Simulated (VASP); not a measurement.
A run of VASP 6.6.1 is set up as follows.

The input INCAR:

```
SYSTEM = W2CN4
PREC = Accurate
ENCUT = 600
EDIFF = 1E-6
ISMEAR = 0
SIGMA = 0.15
LREAL = .False.
LASPH = .True.
NELM = 120
ALGO = Normal
ISIF = 2
LWAVE = .False.
LCHARG = .False.
GGA = PE
NBANDS = 35
GGA_COMPAT = .False.
```

Contents of KPOINTS:

```
regular mesh
0
Gamma
  4 4 1
  0 0 0
```

The input POSCAR:

```
W2CN4
1.0
    3.0692436539      0.0000000000      0.0000000000
   -1.5346218270      2.6580429747      0.0000000000
    0.0000000000      0.0000000000     10.8857257027
W C N
2 1 4
Direct
    0.6666666667      0.3333333333      0.2409155270
    0.3333333333      0.6666666667      0.7590844730
    0.0000000000      0.0000000000      0.5000000000
    0.3333333333      0.6666666667      0.5883229359
    0.6666666667      0.3333333333      0.4116770641
    0.3333333333      0.6666666667      0.1614224229
    0.6666666667      0.3333333333      0.8385775771
```

Potentials or basis: VASP PAW PBE potentials, release 64 (W_sv, C, N).

Run with:

```sh
$ cat potpaw_PBE.64/W_sv/POTCAR potpaw_PBE.64/C/POTCAR potpaw_PBE.64/N/POTCAR > POTCAR
$ mpirun -np 1 vasp_std > vasp.out
```

Estimate the pressure.

0.7 GPa.

What does it give for the largest force?

0.175 eV/Å.

What does it give for the band gap on the k mesh?

Zero (bands 26 and 27 overlap by 0.17 eV).

Stress tensor (GPa, compression positive):
```
0.22 0.00 0.00
0.00 0.22 0.00
0.00 0.00 1.69
```

Caveat: the k points lie up to 0.59 Å⁻¹ apart; spin-orbit coupling is left out, which moves the levels of the heavy elements.

The PBE single point behind this (7 atoms in its input) took 49 s (wall time) on one MPI rank of Intel Xeon (Emerald Rapids). The host was shared, so the time is rough.
